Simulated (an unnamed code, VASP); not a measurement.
**Zr3PdSe4: VASP beside the unnamed code**

File INCAR:

```
ALGO = Normal ; EDIFF = 1E-6
EDIFFG = -0.08 ; ENCUT = 600
GGA = PE ; IBRION = 2
ISIF = 3 ; ISMEAR = 0
LASPH = T ; LCHARG = F
LREAL = F ; LWAVE = F
NELM = 100 ; NSW = 36
PREC = Accurate ; SIGMA = 0.15
```

The input KPOINTS:

```
k-points
0
Gamma
  2 2 2
```

Contents of POSCAR:

```
Zr3PdSe4
1.0
    5.5733213000      0.0000000000      0.0000000000
    0.0000000000      5.5733213000      0.0000000000
    0.0000000000      0.0000000000      5.5733213000
Zr Pd Se
3 1 4
Direct
    0.5000000000      0.0000000000      0.0000000000
    0.0000000000      0.5000000000      0.0000000000
    0.0000000000      0.0000000000      0.5000000000
    0.0000000000      0.0000000000      0.0000000000
    0.0000000000      0.5000000000      0.5000000000
    0.5000000000      0.0000000000      0.5000000000
    0.5000000000      0.5000000000      0.0000000000
    0.5000000000      0.5000000000      0.5000000000
```

Input for the unnamed code:

```yaml
crystal:
  lattice:
    - [5.5733213, 0.0, 0.0]
    - [0.0, 5.5733213, 0.0]
    - [0.0, 0.0, 5.5733213]
  atoms:
    - { symbol: Zr, position: [0.5, 0.0, 0.0] }
    - { symbol: Zr, position: [0.0, 0.5, 0.0] }
    - { symbol: Zr, position: [0.0, 0.0, 0.5] }
    - { symbol: Pd, position: [0.0, 0.0, 0.0] }
    - { symbol: Se, position: [0.0, 0.5, 0.5] }
    - { symbol: Se, position: [0.5, 0.0, 0.5] }
    - { symbol: Se, position: [0.5, 0.5, 0.0] }
    - { symbol: Se, position: [0.5, 0.5, 0.5] }
basis:
  ecutwfc: 420
kpoints:
  mp_grid: { grid: [2, 2, 2] }
hamiltonian:
  xc: pbe
scf:
  occupations: { method: gaussian, width: 0.15 }
  lower_state_search: "off"
output:
  forces: true
  stress: true
  eigenvalues: true
relax:
  adjacent_minimum: "off"
  f_tol: 0.08
  max_steps: 16
  cell: { stress_tol: 0.8 }
```

Alike in both runs: task relaxation of cell and atoms; functional PBE; k mesh 2 × 2 × 2; occupations gaussian, width 0.15 eV; no spin polarisation.

```csv
,VASP,unnamed code
version,VASP 6.6.1,unnamed code
potentials or method,"VASP PAW PBE potentials, release 64 (Zr_sv, Pd, Se)","scalar-relativistic, plane waves, PAW"
plane-wave cutoff (eV),600,420
valence electrons in the cell,70,118
```

```tsv
	VASP	unnamed code	unnamed code less VASP
gap on the k mesh at the Fermi level, each at its own relaxed structure (eV)	none	none	-
relaxed volume (Å³/atom)	21.44	21.43	-0.007
relaxed length of the cell vector where the two differ most in proportion (Å)	5.556	5.556	-0.0006
```

A gap of «none» marks a metal or a gap that the smearing closes. VASP's potentials hold 70 valence electrons a cell and the unnamed code's 118, so a difference there can come from the potentials and not from the codes.

The k mesh is coarse, so the values compare programs but aren't converged.

How long it took:

|  | VASP | unnamed code |
| --- | --- | --- |
| wall time | not given | 12 s |
| run on | 1 core | 1 thread |
| processor | Intel Xeon Platinum 8488C (Sapphire Rapids) | Arm Neoverse V2 |
| launch command | `mpirun -np 1 vasp_std > vasp.out` | `dft run input.yaml --threads 1 --pin off --max-ram 2560MiB --backend cpu --events-out ev --progress --plain --runs-dir out` |

Each time is that of a single run on a shared host, so it is rough. The unnamed code's time covers its whole relaxation, of 4 steps. The unnamed code was a development build. These times show the scale of the cost.
